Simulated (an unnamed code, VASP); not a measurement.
**One calculation of SrAlO, two programs**

```xyz
6
Lattice="3.7239 0.0000 0.0000 0.0000 3.7239 0.0000 0.0000 0.0000 6.7330" Properties=species:S:1:pos:R:3 pbc="T T T"
Sr    1.8619    0.0000    4.2317
Sr    0.0000    1.8619    2.5014
Al    1.8619    0.0000    1.2483
Al    0.0000    1.8619    5.4848
O     1.8619    1.8619    0.0000
O     0.0000    0.0000    0.0000
```

Change from the starting cell: species swapped into the ZrSeO type (P4/nmm, No. 129).

Alike in both runs: task relaxation of cell and atoms; functional PBE; k mesh 6 × 6 × 4; occupations gaussian, width 0.1 eV; no spin polarisation.

|  | VASP | unnamed code |
| --- | --- | --- |
| version | VASP 6.6.1 | unnamed code |
| potentials or method | VASP PAW PBE potentials, release 64 (Sr_sv, Al, O), cutoff 600 eV | scalar-relativistic, plane waves, PAW |
| valence electrons in the cell | 38 | 38 |

|  | VASP | unnamed code | unnamed code less VASP |
| --- | --- | --- | --- |
| gap on the k mesh at the Fermi level, each at its own relaxed structure (eV) | none | none | - |
| relaxed volume (Å³/atom) | 20.98 | 22.13 | +1.157 |
| relaxed length of the cell vector where the two differ most in proportion (Å) | 9.566 | 10.233 | +0.6670 |

A gap of «none» marks a metal or a gap that the smearing closes. One of these differences is far larger than is usual between the two programs; its cause wasn't traced.

Noted on VASP's run: the volume moved by over 15 %.

How long it took:

- unnamed code: 159 s of wall time on 1 thread of an Intel Xeon at 2.7 GHz, started by `dft run input.yaml --threads 1 --pin off --max-ram 2560MiB --backend cpu --events-out ev --progress --plain --runs-dir out`.

Each time is that of a single run on a host shared with other jobs, which can slow it. The unnamed code's time covers its whole relaxation, of 19 steps. The unnamed code was a development build.
